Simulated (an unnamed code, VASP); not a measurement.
K: VASP beside the unnamed code

The input INCAR:

```
SYSTEM = K
PREC = Accurate
ENCUT = 520
EDIFF = 1E-6
ISMEAR = -1
SIGMA = 0.05
LREAL = .False.
LASPH = .True.
NELM = 60
ALGO = Normal
ISIF = 2
LWAVE = .False.
LCHARG = .False.
GGA = PS
NBANDS = 10
```

File KPOINTS:

```
regular mesh
0
Gamma
  10 10 10
  0 0 0
```

POSCAR

```
K
1.0
   -2.7245341019      2.6975585167      2.6975585167
    2.6975585167     -2.7245341019      2.6975585167
    2.6975585167      2.6975585167     -2.7245341019
K
1
Direct
    0.0000000000      0.0000000000      0.0000000000
```

Input for the unnamed code:

```yaml
crystal:
  lattice:
    - [-2.7245341019, 2.6975585167, 2.6975585167]
    - [2.6975585167, -2.7245341019, 2.6975585167]
    - [2.6975585167, 2.6975585167, -2.7245341019]
  atoms:
    - { symbol: K, position: [0.0, 0.0, 0.0] }
kpoints:
  mp_grid: { grid: [10, 10, 10] }
scf:
  occupations: { method: fermi_dirac, width: 0.05 }
hamiltonian:
  xc: pbesol
  pseudopotentials: { kind: all_electron, lapw: { basis_error: 0.0005 } }
output:
  forces: true
  stress: true
  eigenvalues: true
```

Change from the starting cell: equal xy, yz and zx shear strains of -1 %.

Alike in both runs: task single point; functional PBEsol; k mesh 10 × 10 × 10; occupations fermi-dirac, width 0.05 eV; no spin polarisation.

|  | VASP | unnamed code |
| --- | --- | --- |
| version | VASP 6.6.1 | unnamed code |
| potentials or method | VASP PAW PBE potentials, release 64 (K_sv), cutoff 520 eV | all-electron LAPW, scalar-relativistic |

```csv
,VASP,unnamed code,unnamed code less VASP
pressure (GPa),-0.3,-0.3,+0.01
```

VASP's potentials were made for PBE, not for PBEsol. The unnamed code ran all-electron here, and VASP with PAW potentials.

Time and hardware:

- unnamed code: 4 s of wall time on 1 thread (processor not recorded), started by `dft run input.yaml --threads 1 --pin off --max-ram 2048MiB --backend cpu --events-out ev --progress --plain --runs-dir out`.

Each run was timed once on a shared host, so it is rough. A time includes anything else that the run computed. The unnamed code was a development build.
